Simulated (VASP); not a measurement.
# InAs (Fm-3m) in VASP: further runs

Runs on InAs. Level: r2SCAN. Tasks: single point.

Everything below comes from runs of VASP 6.6.1. Logs are shortened: lines on timing, memory, paths and dates and some standing lists are left out, and cuts for length are marked.

### 1 The cell of the first run

The structure is cubic, space group Fm-3m (No. 225). The conventional cell has a = 5.685 Å, b = 5.685 Å, c = 5.685 Å, α = 90.00°, β = 90.00°, γ = 90.00°. Within 3.7 Å of In (site symmetry m-3m) lie 6 As at 2.84 Å. As (site symmetry m-3m) has 6 In at 2.84 Å within 3.7 Å.

### 2 Single point, r2SCAN (22.97 Å³/atom)

File POSCAR:

```
InAs
1.0
    0.0000000000      2.8425408260      2.8425408260
    2.8425408260      0.0000000000      2.8425408260
    2.8425408260      2.8425408260      0.0000000000
In As
1 1
Direct
    0.5000000000      0.5000000000      0.5000000000
    0.0000000000      0.0000000000      0.0000000000
```

File INCAR.step1:

```
  PREC = Accurate
  ENCUT = 520
  ISMEAR = 0
  SIGMA = 0.05
  LREAL = False
  LASPH = True
  NELM = 60
  NBANDS = 16
  GGA = PE
  ALGO = Normal
  EDIFF = 1E-4
  LWAVE = True
  LCHARG = False
```

File INCAR.step2:

```
  PREC = Accurate
  ENCUT = 520
  EDIFF = 1E-6
  ISMEAR = 0
  SIGMA = 0.05
  LREAL = False
  LASPH = True
  NELM = 60
  ALGO = Normal
  ISIF = 2
  LWAVE = False
  LCHARG = True
  METAGGA = R2SCAN
  LMIXTAU = True
  LELF = True
  LVHAR = True
  NBANDS = 16
  ISTART = 1
```

File KPOINTS:

```
regular mesh
0
Gamma
  14 14 14
```

Potentials or basis: VASP PAW PBE potentials, release 64 (In_d, As).

Run with:

```sh
> cat potpaw_PBE.64/In_d/POTCAR potpaw_PBE.64/As/POTCAR > POTCAR
> cp INCAR.step1 INCAR
> mpirun -np 1 vasp_std > vasp.out
> cp INCAR.step2 INCAR
> mpirun -np 1 vasp_std > vasp.out
```

OUTCAR:

```text
PREC = Accurate
   ENCUT = 520
   EDIFF = 1E-6
   ISMEAR = 0
   LREAL = False
   LASPH = True
   NELM = 60
   ISIF = 2
   METAGGA = R2SCAN
   ISTART = 1

 ion  position               nearest neighbor table
   1  0.500  0.500  0.500-   2 2.84   2 2.84   2 2.84   2 2.84   2 2.84   2 2.84
   2  0.000  0.000  0.000-   1 2.84   1 2.84   1 2.84   1 2.84   1 2.84   1 2.84

  LATTYP: Found a face centered cubic cell.
 ALAT       =     5.6850816520

  Lattice vectors:

 A1 = (   0.0000000000,   2.8425408260,   2.8425408260)
 A2 = (   2.8425408260,   0.0000000000,   2.8425408260)
 A3 = (   2.8425408260,   2.8425408260,   0.0000000000)

Analysis of symmetry for initial positions (statically):
=====================================================================
 Subroutine PRICEL returns:
 Original cell was already a primitive cell.

 Routine SETGRP: Setting up the symmetry group for a
 face centered cubic supercell.

 Subroutine GETGRP returns: Found 48 space group operations
 (whereof 48 operations were pure point group operations)
 out of a pool of 48 trial point group operations.

The static configuration has the point symmetry O_h .

Analysis of symmetry for dynamics (positions and initial velocities):
=====================================================================
 Subroutine PRICEL returns:
 Original cell was already a primitive cell.

 Routine SETGRP: Setting up the symmetry group for a
 face centered cubic supercell.

 Subroutine GETGRP returns: Found 48 space group operations
 (whereof 48 operations were pure point group operations)
 out of a pool of 48 trial point group operations.

The dynamic configuration has the point symmetry O_h .

 Subroutine INISYM returns: Found 48 space group operations
 (whereof 48 operations are pure point group operations),
 and found     1 'primitive' translations

----------------------------------------------------------------------------------------

                                     Primitive cell

  volume of cell :      45.9357

  direct lattice vectors                    reciprocal lattice vectors
     0.000000000  2.842540826  2.842540826    -0.175898969  0.175898969  0.175898969
     2.842540826  0.000000000  2.842540826     0.175898969 -0.175898969  0.175898969
     2.842540826  2.842540826  0.000000000     0.175898969  0.175898969 -0.175898969

  length of vectors
     4.019959788  4.019959788  4.019959788     0.304665951  0.304665951  0.304665951

  position of ions in fractional coordinates (direct lattice)
     0.500000000  0.500000000  0.500000000
     0.000000000  0.000000000  0.000000000

  ion indices of the primitive-cell ions
   primitive index   ion index
                 1           1
                 2           2

----------------------------------------------------------------------------------------

 KPOINTS: regular mesh

Automatic generation of k-mesh.
 Grid dimensions read from file:
 generate k-points for:   14   14   14

 Generating k-lattice:

  Cartesian coordinates                     Fractional coordinates (reciprocal lattice)
    -0.012564212  0.012564212  0.012564212     0.071428571  0.000000000  0.000000000
     0.012564212 -0.012564212  0.012564212     0.000000000  0.071428571  0.000000000
     0.012564212  0.012564212 -0.012564212     0.000000000  0.000000000  0.071428571

  Length of vectors
     0.021761854  0.021761854  0.021761854

  Shift w.r.t. Gamma in fractional coordinates (k-lattice)
     0.000000000  0.000000000  0.000000000

 Subroutine IBZKPT returns following result:
 ===========================================

 Found    104 irreducible k-points:

 Following reciprocal coordinates:
            Coordinates               Weight
  0.000000  0.000000  0.000000      1.000000
  0.071429  0.000000  0.000000      8.000000
  0.142857  0.000000  0.000000      8.000000
  0.214286  0.000000  0.000000      8.000000
  0.285714  0.000000  0.000000      8.000000
  0.357143  0.000000  0.000000      8.000000
[... 16 lines left out ...]
  0.214286  0.142857  0.000000     24.000000
  0.285714  0.142857  0.000000     24.000000
 [... further k-points ...]
   k-points           NKPTS =    104   k-points in BZ     NKDIM =    104   number of bands    NBANDS=     16
   number of dos      NEDOS =    301   number of ions     NIONS =      2
   total plane-waves  NPLWV =  27000
   dimension x,y,z NGX =    30 NGY =   30 NGZ =   30
   dimension x,y,z NGXF=    60 NGYF=   60 NGZF=   60
   ions per type =               1   1
   NGX,Y,Z   is equivalent  to a cutoff of  12.41, 12.41, 12.41 a.u.
   NGXF,Y,Z  is equivalent  to a cutoff of  24.81, 24.81, 24.81 a.u.
 SYSTEM =  unknown system
   PREC   = accura    normal or accurate (medium, high low for compatibility)
   ISTART =      1    job   : 0-new  1-cont  2-samecut
   ICHARG =      0    charge: 1-file 2-atom 10-const
   ISPIN  =      1    spin polarized calculation?
   LNONCOLLINEAR =      F non collinear calculations
   LSORBIT =      F    spin-orbit coupling
   LASPH  =      T    aspherical Exc in radial PAW
   ENCUT  =  520.0 eV  38.22 Ry    6.18 a.u.   7.47  7.47  7.47*2*pi/ulx,y,z
   NELM   =     60;   NELMIN=  2; NELMDL=  0     # of ELM steps
   EDIFF  = 0.1E-05   stopping-criterion for ELM
   LREAL  =      F    real-space projection
   EDIFFG = 0.1E-04   stopping-criterion for IOM
   NSW    =      0    number of steps for IOM
   IBRION =     -1    ionic relax: 0-MD 1-quasi-New 2-CG
   NFREE  =      0    steps in history (QN), initial steepest desc. (CG)
   ISIF   =      2    stress and relaxation
   ISYM   =      2    0-nonsym 1-usesym 2-fastsym
   POTIM  = 0.5000    time-step for ionic-motion
   TEBEG  =    0.0;   TEEND  =   0.0 temperature during run
   PSTRESS=    0.0 pullay stress
   NELECT =      18.0000    total number of electrons
   NUPDOWN=      -1.0000    fix difference up-down
   EMIN   =  10.00;   EMAX   =-10.00  energy-range for DOS
   EFERMI =   0.00;   METHOD = LEGACY
   ISMEAR =     0;   SIGMA  =   0.05  broadening in eV -4-tet -1-fermi 0-gaus
   EFERMI_NEDOS =   21; number of points for ismear=-14 and -15
   IALGO  =     38    algorithm
   IMIX   =      4    mixing-type and parameters
     AMIX     =   0.40;   BMIX     =  1.00
     AMIX_MAG =   1.60;   BMIX_MAG =  1.00
  volume/ion in A,a.u.               =      22.97       154.99
  Fermi-wavevector in a.u.,A,eV,Ry     =   1.197978  2.263851 19.526429  1.435152
  Thomas-Fermi vector in A             =   2.333879
   LORBIT       =      0    0 simple, 1 ext, 2 COOP (PROOUT), +10 PAW based schemes
   METAGGA = R2SCAN    functional components
   LHFCALC =     F    Hartree Fock is set to
   AEXX    =    0.0000 exact exchange contribution
   IVDW    =     0    specifies the selected vdW correction
   LEPSILON=     F    determine dielectric tensor
   LRPA    =     F    only Hartree local field effects (RPA)
 non-spin polarized calculation
 Gauss-broadening in eV      SIGMA  =   0.05
  energy-cutoff  :      520.00
  volume of cell :       45.94
 maximum number of plane-waves:      1259
 NGX is ok and might be reduce to    30

 number of electron      17.9999990 magnetization

 Free energy of the ion-electron system (eV)
  ---------------------------------------------------
  ext. energy  EPLUGINS =         0.00000000
  ---------------------------------------------------
  free energy    TOTEN  =       -37.58035877 eV

  energy without entropy =      -37.57889070  energy(sigma->0) =      -37.57962473

 E-fermi :   6.1095     XC(G=0): -10.8513

 val. band max:        6.0836306877   @ k =   0.2857   0.0000   0.0000
 cond. band min:       6.1218537547   @ k =   0.3571   0.1429   0.0714
 fundamental gap:      0.0382230670
 Fermi energy:         6.1094761500

 k-point     1 :       0.0000    0.0000    0.0000
  band No.  band energies     occupation
      1      -8.7590      2.00000
      2      -8.7590      2.00000
      3      -8.7234      2.00000
      4      -8.7234      2.00000
      5      -8.7234      2.00000
      6      -6.6641      2.00000
[... 8 lines left out ...]
     15      14.4088      0.00000
     16      14.4088      0.00000

 k-point     2 :       0.0714    0.0000    0.0000
  band No.  band energies     occupation
      1      -8.7614      2.00000
      2      -8.7614      2.00000
      3      -8.7234      2.00000
      4      -8.7210      2.00000
      5      -8.7210      2.00000
      6      -6.6037      2.00000
[... 8 lines left out ...]
     15      14.2291      0.00000
     16      14.4885      0.00000

 k-point     3 :       0.1429    0.0000    0.0000
  band No.  band energies     occupation
      1      -8.7689      2.00000
      2      -8.7689      2.00000
      3      -8.7239      2.00000
      4      -8.7135      2.00000
      5      -8.7135      2.00000
      6      -6.4249      2.00000
[... 8 lines left out ...]
     15      14.5192      0.00000
     16      14.5192      0.00000

 k-point     4 :       0.2143    0.0000    0.0000
  band No.  band energies     occupation
      1      -8.7810      2.00000
      2      -8.7810      2.00000
      3      -8.7251      2.00000
      4      -8.7013      2.00000
      5      -8.7013      2.00000
      6      -6.1366      2.00000
[... 8 lines left out ...]
     15      15.1162      0.00000
     16      15.1162      0.00000

 k-point     5 :       0.2857    0.0000    0.0000
  band No.  band energies     occupation
      1      -8.7949      2.00000
      2      -8.7949      2.00000
      3      -8.7270      2.00000
      4      -8.6873      2.00000
      5      -8.6873      2.00000
      6      -5.7599      2.00000
[... 8 lines left out ...]
     15      15.9337      0.00000
     16      15.9337      0.00000

 k-point     6 :       0.3571    0.0000    0.0000
  band No.  band energies     occupation
      1      -8.8076      2.00000
      2      -8.8076      2.00000
      3      -8.7291      2.00000
      4      -8.6743      2.00000
      5      -8.6743      2.00000
      6      -5.3402      2.00000
[... 8 lines left out ...]
     15      16.9302      0.00000
     16      16.9302      0.00000

 k-point     7 :       0.4286    0.0000    0.0000
  band No.  band energies     occupation
      1      -8.8164      2.00000
      2      -8.8164      2.00000
      3      -8.7307      2.00000
      4      -8.6652      2.00000
      5      -8.6652      2.00000
      6      -4.9729      2.00000
[... 8 lines left out ...]
     15      18.0206      0.00000
     16      18.0206      0.00000

 k-point     8 :       0.5000    0.0000    0.0000
  band No.  band energies     occupation
      1      -8.8196      2.00000
      2      -8.8196      2.00000
      3      -8.7313      2.00000
      4      -8.6620      2.00000
      5      -8.6620      2.00000
      6      -4.8168      2.00000
[... 8 lines left out ...]
     15      18.7199      0.00000
     16      18.7199      0.00000

 k-point     9 :       0.0714    0.0714    0.0000
  band No.  band energies     occupation
      1      -8.7675      2.00000
      2      -8.7572      2.00000
      3      -8.7254      2.00000
      4      -8.7194      2.00000
      5      -8.7194      2.00000
      6      -6.5826      2.00000
[... 8 lines left out ...]
     15      14.9780      0.00000
     16      14.9780      0.00000
[... 172 lines left out ...]
 k-point    19 :      -0.2143    0.0714    0.0000
  band No.  band energies     occupation
      1      -8.7925      2.00000
      2      -8.7849      2.00000
      3      -8.7251      2.00000
      4      -8.6998      2.00000
      5      -8.6925      2.00000
      6      -5.9621      2.00000
[... 8 lines left out ...]
     15      14.8771      0.00000
     16      16.3829      0.00000

 k-point    20 :      -0.1429    0.0714    0.0000
  band No.  band energies     occupation
      1      -8.7799      2.00000
      2      -8.7708      2.00000
      3      -8.7247      2.00000
      4      -8.7112      2.00000
      5      -8.7049      2.00000
      6      -6.2847      2.00000
[... 8 lines left out ...]
     15      14.8747      0.00000
     16      15.5423      0.00000

 k-point    21 :      -0.0714    0.0714    0.0000
  band No.  band energies     occupation
      1      -8.7691      2.00000
      2      -8.7623      2.00000
      3      -8.7243      2.00000
      4      -8.7185      2.00000
      5      -8.7150      2.00000
      6      -6.5029      2.00000
[... 8 lines left out ...]
     15      14.8663      0.00000
     16      14.8808      0.00000

 k-point    22 :       0.1429    0.1429    0.0000
  band No.  band energies     occupation
      1      -8.7979      2.00000
      2      -8.7520      2.00000
      3      -8.7310      2.00000
      4      -8.7082      2.00000
      5      -8.7082      2.00000
      6      -6.3320      2.00000
[... 8 lines left out ...]
     15      16.0970      0.00000
     16      16.0970      0.00000

 k-point    23 :       0.2143    0.1429    0.0000
  band No.  band energies     occupation
      1      -8.8209      2.00000
      2      -8.7531      2.00000
      3      -8.7333      2.00000
      4      -8.7005      2.00000
      5      -8.6978      2.00000
      6      -6.1059      2.00000
[... 8 lines left out ...]
     15      16.4366      0.00000
     16      16.4444      0.00000

 k-point    24 :       0.2857    0.1429    0.0000
  band No.  band energies     occupation
      1      -8.8428      2.00000
      2      -8.7618      2.00000
      3      -8.7328      2.00000
      4      -8.6931      2.00000
      5      -8.6838      2.00000
      6      -5.7776      2.00000
[... 8 lines left out ...]
     15      16.7421      0.00000
     16      17.0000      0.00000

 [... further k-points ...]

------------------------ aborting loop because EDIFF is reached ----------------------------------------

  FORCE on cell =-STRESS in cart. coord.  units (eV):
  Direction    XX          YY          ZZ          XY          YZ          ZX
  --------------------------------------------------------------------------------------
  -------------------------------------------------------------------------------------
  Total        0.0229877      0.0229877      0.0229877     -0.0000000      0.0000000      0.0000000
  in kB        0.8017824      0.8017824      0.8017824     -0.0000000      0.0000000      0.0000000
  external PRESSURE =       0.8017824 kB  Pullay stress =       0.0000000 kB

 VOLUME and BASIS-vectors are now :
 -----------------------------------------------------------------------------
  energy-cutoff  :      520.00
  volume of cell :       45.94
      direct lattice vectors                 reciprocal lattice vectors
     0.000000000  2.842540826  2.842540826    -0.175898969  0.175898969  0.175898969
     2.842540826  0.000000000  2.842540826     0.175898969 -0.175898969  0.175898969
     2.842540826  2.842540826  0.000000000     0.175898969  0.175898969 -0.175898969

 POSITION                                       TOTAL-FORCE (eV/Angst)
 -----------------------------------------------------------------------------------
      2.84254      2.84254      2.84254         0.000000      0.000000      0.000000
      0.00000      0.00000      0.00000        -0.000000     -0.000000     -0.000000
 -----------------------------------------------------------------------------------
    total drift:                                0.000000      0.000000      0.000000

  FREE ENERGIE OF THE ION-ELECTRON SYSTEM (eV)
  ---------------------------------------------------
  free  energy   TOTEN  =       -37.5803587670 eV

  energy  without entropy=      -37.5788906999  energy(sigma->0) =      -37.57962473
```

Wall time 2.3 min (1 thread of Intel Xeon 6975P-C (Granite Rapids), shared host); peak memory 0.22 GiB.

Results:

| Item | Value |
| --- | --- |
| Free energy | -37.5804 eV |
| Pressure | 0.1 GPa |
| Band gap on the k mesh | zero (bands 9 and 10 overlap by 2.80 eV) |

Levels at points of the mesh, in eV from the Fermi level:
| k point | band 7 | band 8 | band 9 | band 10 | band 11 | band 12 |
| --- | --- | --- | --- | --- | --- | --- |
| (0.00, 0.00, 0.00) | -0.22 | -0.22 | -0.22 | 0.10 | 7.72 | 7.72 |
| (0.50, 0.00, 0.00) | -6.81 | 0.21 | 0.21 | 2.68 | 3.63 | 3.63 |
| (0.50, 0.50, 0.00) | -5.01 | -2.70 | -2.39 | -2.39 | 4.28 | 10.23 |

Caveat: the PAW data sets were made with another functional, which shifts forces and pressure a little; spin-orbit coupling is left out, which moves the levels of the heavy elements.

### 3 Single point, r2SCAN (23.89 Å³/atom)

This run uses another cell than the first one, of 23.89 Å³/atom.

File POSCAR:

```
InAs
1.0
    0.0000000000      2.8799469686      2.8799469686
    2.8799469686      0.0000000000      2.8799469686
    2.8799469686      2.8799469686      0.0000000000
In As
1 1
Direct
    0.5000000000      0.5000000000      0.5000000000
    0.0000000000      0.0000000000      0.0000000000
```

File INCAR.step1:

```
SYSTEM = InAs
  PREC = Accurate
  ENCUT = 520
  ISMEAR = 0
  SIGMA = 0.05
  LREAL = .False.
  LASPH = .True.
  NELM = 80
  NBANDS = 16
  GGA = PE
  ALGO = Normal
  EDIFF = 1E-4
  LWAVE = .True.
  LCHARG = .False.
```

File INCAR.step2:

```
SYSTEM = InAs
  PREC = Accurate
  ENCUT = 520
  EDIFF = 1E-7
  ISMEAR = 0
  SIGMA = 0.05
  LREAL = .False.
  LASPH = .True.
  NELM = 80
  ALGO = Normal
  ISIF = 2
  LWAVE = .False.
  LCHARG = .False.
  METAGGA = R2SCAN
  LMIXTAU = .True.
  NBANDS = 16
  ISTART = 1
```

File KPOINTS:

```
Automatic mesh
0
Gamma
  14 14 14
  0 0 0
```

Potentials or basis: VASP PAW PBE potentials, release 64 (In_d, As).

Run with:

```sh
> cat potpaw_PBE.64/In_d/POTCAR potpaw_PBE.64/As/POTCAR > POTCAR
> cp INCAR.step1 INCAR
> mpirun -np 1 vasp_std > vasp.out
> cp INCAR.step2 INCAR
> mpirun -np 1 vasp_std > vasp.out
```

Run time: 2.6 min. Hardware: 1 thread of Intel Xeon 6975P-C (Granite Rapids), shared host; peak memory 0.22 GiB.

It converged, with:

* Free energy: -37.5666 eV
* Pressure: -2.5 GPa
* Band gap on the k mesh: zero (bands 9 and 10 overlap by 2.66 eV)

Levels at points of the mesh, in eV from the Fermi level:
```csv
k point,band 7,band 8,band 9,band 10,band 11,band 12
"(0.00, 0.00, 0.00)",-0.20,-0.20,-0.20,-0.20,7.68,7.68
"(0.50, 0.00, 0.00)",-6.60,0.20,0.20,2.63,3.61,3.61
"(0.50, 0.50, 0.00)",-4.77,-2.75,-2.27,-2.27,4.34,9.88
```

Caveat: the PAW data sets were made with another functional, which shifts forces and pressure a little; spin-orbit coupling is left out, which moves the levels of the heavy elements.

The gap in the log of VASP goes by the Fermi energy; the results here count the filled bands.